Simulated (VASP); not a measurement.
# Pb in VASP: a series of runs

The runs below take Pb through single point, with PBE.

Program: VASP 6.6.1. These are calculated values, not measurements. Logs are shortened: lines on timing, memory, paths and dates and some standing lists are left out, and cuts for length are marked.

### Step 1. The cell of the first run

It takes space group P2_13 (No. 198, cubic). Conventional cell: a = 5.034 Å, b = 5.034 Å, c = 5.034 Å, α = 90.00°, β = 90.00°, γ = 90.00°. Within 4.7 Å of Pb (site symmetry 3) lie 12 Pb at 3.55 to 3.57 Å.

### Step 2. Single point, PBE

File INCAR:

```
SYSTEM = Pb
  PREC = Accurate
  ENCUT = 520
  EDIFF = 1E-6
  ISMEAR = 0
  SIGMA = 0.1
  LREAL = .False.
  LASPH = .True.
  NELM = 100
  ALGO = Fast
  ISIF = 2
  LWAVE = .False.
  LCHARG = .False.
  GGA = PE
  NBANDS = 36
```

File KPOINTS:

```
regular mesh
0
Gamma
  10 10 10
  0 0 0
```

File POSCAR:

```
Pb
1.0
    5.0339246145      0.0000000000      0.0000000000
    0.0000000000      5.0339246145      0.0000000000
    0.0000000000      0.0000000000      5.0339246145
Pb
4
Direct
    0.0009953648      0.0009953648      0.0009953648
    0.4990046352      0.9990046352      0.5009953648
    0.5009953648      0.4990046352      0.9990046352
    0.9990046352      0.5009953648      0.4990046352
```

Potentials or basis: VASP PAW PBE potentials, release 64 (Pb_d).

Started as:

```sh
$ cat potpaw_PBE.64/Pb_d/POTCAR > POTCAR
$ mpirun -np 1 vasp_std > vasp.out
```

OUTCAR:

```text
SYSTEM = Pb
   PREC = Accurate
   ENCUT = 520
   EDIFF = 1E-6
   ISMEAR = 0
   LREAL = .False.
   LASPH = .True.
   NELM = 100
   ISIF = 2
   GGA = PE

 ion  position               nearest neighbor table
   1  0.001  0.001  0.001-   3 3.55   3 3.55   4 3.55   2 3.55   4 3.55   2 3.55   4 3.57   4 3.57
                             2 3.57   3 3.57   2 3.57   3 3.57
   2  0.499  0.999  0.501-   4 3.55   4 3.55   1 3.55   1 3.55   3 3.55   3 3.55   1 3.57   3 3.57
                             1 3.57   3 3.57   4 3.57   4 3.57
   3  0.501  0.499  0.999-   1 3.55   1 3.55   4 3.55   4 3.55   2 3.55   2 3.55   2 3.57   1 3.57
                             1 3.57   2 3.57   4 3.57   4 3.57
   4  0.999  0.501  0.499-   2 3.55   2 3.55   3 3.55   3 3.55   1 3.55   1 3.55   3 3.57   1 3.57
                             3 3.57   2 3.57   1 3.57   2 3.57

  LATTYP: Found a simple cubic cell.
 ALAT       =     5.0339246145

  Lattice vectors:

 A1 = (   5.0339246145,   0.0000000000,   0.0000000000)
 A2 = (   0.0000000000,   5.0339246145,   0.0000000000)
 A3 = (   0.0000000000,   0.0000000000,   5.0339246145)

Analysis of symmetry for initial positions (statically):
=====================================================================
 Subroutine PRICEL returns:
 Original cell was already a primitive cell.

 Routine SETGRP: Setting up the symmetry group for a
 simple cubic supercell.

 Subroutine GETGRP returns: Found 12 space group operations
 (whereof  3 operations were pure point group operations)
 out of a pool of 48 trial point group operations.

The static configuration has the point symmetry C_3 .
 The point group associated with its full space group is T   .

Analysis of symmetry for dynamics (positions and initial velocities):
=====================================================================
 Subroutine PRICEL returns:
 Original cell was already a primitive cell.

 Routine SETGRP: Setting up the symmetry group for a
 simple cubic supercell.

 Subroutine GETGRP returns: Found 12 space group operations
 (whereof  3 operations were pure point group operations)
 out of a pool of 48 trial point group operations.

The dynamic configuration has the point symmetry C_3 .
 The point group associated with its full space group is T   .

 Subroutine INISYM returns: Found 12 space group operations
 (whereof  3 operations are pure point group operations),
 and found     1 'primitive' translations

----------------------------------------------------------------------------------------

                                     Primitive cell

[... 98 lines left out ...]
   IBRION =     -1    ionic relax: 0-MD 1-quasi-New 2-CG
   NFREE  =      0    steps in history (QN), initial steepest desc. (CG)
   ISIF   =      2    stress and relaxation
   ISYM   =      2    0-nonsym 1-usesym 2-fastsym
   POTIM  = 0.5000    time-step for ionic-motion
   TEBEG  =    0.0;   TEEND  =   0.0 temperature during run
   PSTRESS=    0.0 pullay stress
   NELECT =      56.0000    total number of electrons
   NUPDOWN=      -1.0000    fix difference up-down
   EMIN   =  10.00;   EMAX   =-10.00  energy-range for DOS
   EFERMI =   0.00;   METHOD = LEGACY
   ISMEAR =     0;   SIGMA  =   0.10  broadening in eV -4-tet -1-fermi 0-gaus
   EFERMI_NEDOS =   21; number of points for ismear=-14 and -15
   IALGO  =     68    algorithm
   IMIX   =      4    mixing-type and parameters
     AMIX     =   0.40;   BMIX     =  1.00
     AMIX_MAG =   1.60;   BMIX_MAG =  1.00
  volume/ion in A,a.u.               =      31.89       215.21
  Fermi-wavevector in a.u.,A,eV,Ry     =   1.244221  2.351236 21.062981  1.548085
  Thomas-Fermi vector in A             =   2.378497
   LORBIT       =      0    0 simple, 1 ext, 2 COOP (PROOUT), +10 PAW based schemes
   GGA     = PE    functional components
   LHFCALC =     F    Hartree Fock is set to
   AEXX    =    0.0000 exact exchange contribution
   IVDW    =     0    specifies the selected vdW correction
   LEPSILON=     F    determine dielectric tensor
   LRPA    =     F    only Hartree local field effects (RPA)
 non-spin polarized calculation
 RMM-DIIS sequential band-by-band and
 Gauss-broadening in eV      SIGMA  =   0.10
  energy-cutoff  :      520.00
  volume of cell :      127.56
 maximum number of plane-waves:      3470
 NGX is ok and might be reduce to    40

 number of electron      56.0000015 magnetization

 Free energy of the ion-electron system (eV)
  ---------------------------------------------------
  ext. energy  EPLUGINS =         0.00000000
  ---------------------------------------------------
  free energy    TOTEN  =       -14.27795667 eV

  energy without entropy =      -14.26821425  energy(sigma->0) =      -14.27308546

 E-fermi :   6.8105     XC(G=0):  -9.9453

 val. band max:        6.8061098531   @ k =  -0.3000   0.5000   0.1000
 cond. band min:       6.8137461697   @ k =   0.4000   0.3000   0.0000
 fundamental gap:      0.0076363165
 Fermi energy:         6.8104527165

 k-point     1 :       0.0000    0.0000    0.0000
  band No.  band energies     occupation
      1     -10.4492      2.00000
      2     -10.4492      2.00000
      3     -10.4492      2.00000
      4     -10.3706      2.00000
      5     -10.3706      2.00000
      6     -10.3706      2.00000
[... 925 lines left out ...]
     35      10.4131      0.00000
     36      12.9273      0.00000

 [... further k-points ...]

------------------------ aborting loop because EDIFF is reached ----------------------------------------

  FORCE on cell =-STRESS in cart. coord.  units (eV):
  Direction    XX          YY          ZZ          XY          YZ          ZX
  --------------------------------------------------------------------------------------
  -------------------------------------------------------------------------------------
  Total       -0.0373942     -0.0373942     -0.0373942      0.0000000     -0.0000000      0.0000000
  in kB       -0.4696725     -0.4696725     -0.4696725      0.0000000     -0.0000000      0.0000000
  external PRESSURE =      -0.4696725 kB  Pullay stress =       0.0000000 kB

 VOLUME and BASIS-vectors are now :
 -----------------------------------------------------------------------------
  energy-cutoff  :      520.00
  volume of cell :      127.56
      direct lattice vectors                 reciprocal lattice vectors
     5.033924615  0.000000000  0.000000000     0.198652160  0.000000000  0.000000000
     0.000000000  5.033924615  0.000000000     0.000000000  0.198652160  0.000000000
     0.000000000  0.000000000  5.033924615     0.000000000  0.000000000  0.198652160

 POSITION                                       TOTAL-FORCE (eV/Angst)
 -----------------------------------------------------------------------------------
      0.00501      0.00501      0.00501        -0.006515     -0.006515     -0.006515
      2.51195      5.02891      2.52197         0.006515      0.006515     -0.006515
      2.52197      2.51195      5.02891        -0.006515      0.006515      0.006515
      5.02891      2.52197      2.51195         0.006515     -0.006515      0.006515
 -----------------------------------------------------------------------------------
    total drift:                                0.000000      0.000000      0.000000

  FREE ENERGIE OF THE ION-ELECTRON SYSTEM (eV)
  ---------------------------------------------------
  free  energy   TOTEN  =       -14.2779566692 eV

  energy  without entropy=      -14.2682142460  energy(sigma->0) =      -14.27308546
```

OSZICAR:

```text
N       E                     dE             d eps       ncg     rms          rms(c)
DAV:   1     0.682386336077E+03    0.68239E+03   -0.27226E+04  5472   0.187E+03
DAV:   2     0.514902084157E+02   -0.63090E+03   -0.62118E+03  5472   0.498E+02
DAV:   3    -0.114879273605E+02   -0.62978E+02   -0.62093E+02  6560   0.200E+02
DAV:   4    -0.142019350920E+02   -0.27140E+01   -0.27067E+01  6428   0.466E+01
DAV:   5    -0.143135772939E+02   -0.11164E+00   -0.11164E+00  7008   0.816E+00    0.964E-01
RMM:   6    -0.142831489903E+02    0.30428E-01   -0.67578E-02  5965   0.247E+00    0.520E-01
RMM:   7    -0.142762336071E+02    0.69154E-02   -0.50227E-02  6271   0.183E+00    0.179E-01
RMM:   8    -0.142772462817E+02   -0.10127E-02   -0.14411E-02  6442   0.149E+00    0.663E-02
RMM:   9    -0.142777899046E+02   -0.54362E-03   -0.80768E-03  7712   0.674E-01    0.469E-02
RMM:  10    -0.142778850214E+02   -0.95117E-04   -0.20200E-03  6422   0.454E-01    0.875E-03
RMM:  11    -0.142779504317E+02   -0.65410E-04   -0.72608E-04  8543   0.191E-01    0.867E-03
RMM:  12    -0.142779583338E+02   -0.79021E-05   -0.78836E-05  7701   0.605E-02    0.104E-02
RMM:  13    -0.142779568788E+02    0.14550E-05   -0.12530E-05  6213   0.341E-02    0.514E-03
RMM:  14    -0.142779566692E+02    0.20966E-06   -0.89136E-06  4586   0.219E-02
   1 F= -.14277957E+02 E0= -.14273085E+02  d E =-.974242E-02
```

stdout:

```text
POSCAR found type information on POSCAR Pb
 POSCAR found :  1 types and       4 ions
 scaLAPACK will be used
 LDA part: xc-table for (Slater+PW92), standard interpolation
 POSCAR, INCAR and KPOINTS ok, starting setup
 FFT: planning ... GRIDC
 FFT: planning ... GRID_SOFT
 FFT: planning ... GRID
 WAVECAR not read
 entering main loop
```

Run time: 3 min. Hardware: 1 thread of Intel Xeon 6975P-C (Granite Rapids), shared host; peak memory 0.4 GiB.

What came out:

```yaml
Free_energy: -14.2780 eV
Pressure: 0.0 GPa
Largest_force: 0.011 eV/Å
Band_gap_on_the_k_mesh: zero (bands 28 and 29 overlap by 2.19 eV)
```

Forces on the atoms (eV/Å):
```
Pb  -0.007 -0.007 -0.007
Pb   0.007  0.007 -0.007
Pb  -0.007  0.007  0.007
Pb   0.007 -0.007  0.007
```

Caveat: spin-orbit coupling is left out, which moves the levels of the heavy elements.

### Step 3. Single point, PBE

File INCAR:

```
PREC     = Accurate       # precision mode
ENCUT    = 520            # plane-wave cutoff, eV
EDIFF    = 1E-6           # SCF threshold, eV
ISMEAR   = 0              # smearing method
SIGMA    = 0.1            # smearing width, eV
LREAL    = F              # projectors in reciprocal space
LASPH    = T              # aspherical terms in the spheres
NELM     = 100            # most SCF steps
ALGO     = Fast           # electronic algorithm
ISIF     = 2              # what is computed and relaxed
LWAVE    = F              # write WAVECAR
LCHARG   = F              # write CHGCAR
GGA      = PE             # functional
NBANDS   = 36             # bands
```

File KPOINTS:

```
regular mesh
0
Gamma
  10 10 10
```

POSCAR is that of step 2.

Potentials or basis: VASP PAW PBE potentials, release 64 (Pb_d).

Started as:

```sh
$ cat potpaw_PBE.64/Pb_d/POTCAR > POTCAR
$ mpirun -np 1 vasp_std > vasp.out
```

It took 2.8 min on 1 thread of Intel Xeon 6975P-C (Granite Rapids), shared host; peak memory 0.4 GiB.

It converged, with:

```
Free energy            : -14.2780 eV
Pressure               : 0.0 GPa
Largest force          : 0.011 eV/Å
Band gap on the k mesh : zero (bands 28 and 29 overlap by 2.19 eV)
```

Forces in eV/Å, atoms in the order of the input:
```
Pb  -0.007 -0.007 -0.007
Pb   0.007  0.007 -0.007
Pb  -0.007  0.007  0.007
Pb   0.007 -0.007  0.007
```

Levels at points of the mesh, in eV from the Fermi level:
```
           k point  band 25  band 26  band 27  band 28  band 29  band 30  band 31  band 32
(0.00, 0.00, 0.00)    -3.15    -3.15    -3.15     1.91     1.91     1.91     1.91     1.91
(0.50, 0.00, 0.00)    -1.36    -1.36    -1.36    -1.36     0.23     0.23     1.93     1.93
(0.50, 0.50, 0.00)    -1.18    -1.18    -1.16    -1.16     0.36     0.36     0.40     0.40
(0.50, 0.50, 0.50)    -4.04    -4.04    -4.04    -4.04     5.22     5.22     5.22     5.22
```

Caveat: spin-orbit coupling is left out, which moves the levels of the heavy elements.

### Step 4. Single point, PBE

File INCAR:

```
PREC = Accurate
ENCUT = 500
EDIFF = 1E-6
ISMEAR = 0
SIGMA = 0.1
LREAL = F
LASPH = T
NELM = 120
ALGO = Normal
ISIF = 2
LWAVE = F
LCHARG = T
GGA = PE
LELF = T
LVHAR = T
NBANDS = 21
GGA_COMPAT = F
```

File KPOINTS:

```
regular mesh
0
Gamma
  14 14 8
```

File POSCAR:

```
Pb
1.0
    3.0337498714     -1.7849926918     -0.5016824188
    3.0337498714      1.7849926918     -0.5016824188
   -3.1184198024      0.0000000000      6.4196833286
Pb
2
Direct
   -0.0000091777     -0.0000091777      0.2499830009
    1.0000091777      1.0000091777      0.7500169991
```

Potentials or basis: VASP PAW PBE potentials, release 64 (Pb_d).

Started as:

```sh
$ cat potpaw_PBE.64/Pb_d/POTCAR > POTCAR
$ mpirun -np 1 vasp_std > vasp.out
```

OUTCAR:

```text
PREC = Accurate
   ENCUT = 500
   EDIFF = 1E-6
   ISMEAR = 0
   LREAL = F
   LASPH = T
   NELM = 120
   ISIF = 2
   GGA = PE

 ion  position               nearest neighbor table
   1  1.000  1.000  0.250-   2 3.56   2 3.56   2 3.56   2 3.56   2 3.57   2 3.57
   2  0.000  0.000  0.750-   1 3.56   1 3.56   1 3.56   1 3.56   1 3.57   1 3.57

  Warning from LATTYP: Got some problem with cell dimensions!
  Tried to take original basis but could not verify dimensions!
  LATTYP: Found a base centered monoclinic cell.
[... 772 lines left out ...]

  FORCE on cell =-STRESS in cart. coord.  units (eV):
  Direction    XX          YY          ZZ          XY          YZ          ZX
  --------------------------------------------------------------------------------------
  -------------------------------------------------------------------------------------
  Total       -0.0152306     -0.0290508     -0.0093484      0.0000000      0.0000000     -0.0043776
  in kB       -0.3816226     -0.7279078     -0.2342366      0.0000000      0.0000000     -0.1096870
  external PRESSURE =      -0.4479224 kB  Pullay stress =       0.0000000 kB

 VOLUME and BASIS-vectors are now :
 -----------------------------------------------------------------------------
  energy-cutoff  :      500.00
  volume of cell :       63.94
      direct lattice vectors                 reciprocal lattice vectors
     3.033749871 -1.784992692 -0.501682419     0.179208062 -0.280113192  0.087051953
     3.033749871  1.784992692 -0.501682419     0.179208062  0.280113192  0.087051953
    -3.118419802  0.000000000  6.419683329     0.028009336  0.000000000  0.169376714

 POSITION                                       TOTAL-FORCE (eV/Angst)
 -----------------------------------------------------------------------------------
      5.28789      0.00000      0.60146         0.000030      0.000000      0.000324
     -2.33881      0.00000      4.81486        -0.000030      0.000000     -0.000324
 -----------------------------------------------------------------------------------
    total drift:                               -0.000000     -0.000000      0.000000

  FREE ENERGIE OF THE ION-ELECTRON SYSTEM (eV)
  ---------------------------------------------------
  free  energy   TOTEN  =        -7.1360915075 eV

  energy  without entropy=       -7.1317087204  energy(sigma->0) =       -7.13390011
```

OSZICAR:

```text
N       E                     dE             d eps       ncg     rms          rms(c)
DAV:   1     0.288937999607E+03    0.28894E+03   -0.13908E+04 18031   0.156E+03
DAV:   2     0.135917748882E+02   -0.27535E+03   -0.26903E+03 18193   0.398E+02
DAV:   3    -0.649436101745E+01   -0.20086E+02   -0.19871E+02 21772   0.133E+02
DAV:   4    -0.712312151383E+01   -0.62876E+00   -0.62840E+00 21124   0.272E+01
DAV:   5    -0.715467960682E+01   -0.31558E-01   -0.31557E-01 24495   0.555E+00    0.680E-01
DAV:   6    -0.713948101050E+01    0.15199E-01   -0.35227E-02 24210   0.236E+00    0.350E-01
DAV:   7    -0.713609035194E+01    0.33907E-02   -0.13362E-02 24096   0.150E+00    0.129E-01
DAV:   8    -0.713610838210E+01   -0.18030E-04   -0.11115E-03 24227   0.464E-01    0.198E-02
DAV:   9    -0.713609226186E+01    0.16120E-04   -0.43830E-05 23206   0.101E-01    0.778E-03
DAV:  10    -0.713609150753E+01    0.75433E-06   -0.36956E-06 17071   0.178E-02
   1 F= -.71360915E+01 E0= -.71339001E+01  d E =-.438279E-02
```

It took 8.1 min on 1 thread of Oxide Virtual Turin-like, shared host; peak memory 0.48 GiB.

Results:

```
Free energy            : -7.1361 eV
Pressure               : 0.0 GPa
Band gap on the k mesh : zero (bands 14 and 15 overlap by 6.76 eV)
```

Caveat: spin-orbit coupling is left out, which moves the levels of the heavy elements.
